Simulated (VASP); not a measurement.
Here is a VASP 6.6.1 calculation.

POSCAR

```
PbS
1.0
    0.0000000000      3.0172305752      3.0172305752
    3.0172305752      0.0000000000      3.0172305752
    3.0172305752      3.0172305752      0.0000000000
Pb S
1 1
Direct
    0.0000000000      0.0000000000      0.0000000000
    0.5000000000      0.5000000000      0.5000000000
```

The input INCAR.step1:

```
PREC = Accurate
ENCUT = 550
ISMEAR = 0
SIGMA = 0.02
LREAL = F
LASPH = T
NELM = 120
NBANDS = 17
GGA = PE
ALGO = Normal
EDIFF = 1E-5
LWAVE = T
LCHARG = F
GGA_COMPAT = F
```

INCAR.step2

```
PREC = Accurate
ENCUT = 550
EDIFF = 1E-6
ISMEAR = 0
SIGMA = 0.02
LREAL = F
LASPH = T
NELM = 120
ALGO = Normal
ISIF = 2
LWAVE = F
LCHARG = F
METAGGA = R2SCAN
LMIXTAU = T
NBANDS = 17
ISTART = 1
GGA_COMPAT = F
```

File KPOINTS:

```
regular mesh
0
Gamma
  8 8 8
```

Potentials or basis: VASP PAW PBE potentials, release 64 (Pb_d, S).

The run is started by

```bash
$ cat potpaw_PBE.64/Pb_d/POTCAR potpaw_PBE.64/S/POTCAR > POTCAR
$ cp INCAR.step1 INCAR
$ mpirun -np 1 vasp_std > vasp.out
$ cp INCAR.step2 INCAR
$ mpirun -np 1 vasp_std > vasp.out
```

Task: What does it give for the band gap on the k mesh?

Result: 0.81 eV.

Task: Estimate the pressure.

Result: -1.6 GPa.

Caveat: the PAW data sets were made with another functional, which shifts forces and pressure a little; spin-orbit coupling is left out, which moves the levels of the heavy elements. A k mesh can miss the band edges.

Run time: the r2SCAN single point behind this (2 atoms in its input) took 2.1 min (wall time) on one MPI rank of Intel Xeon 8481C. The host was shared with other jobs.
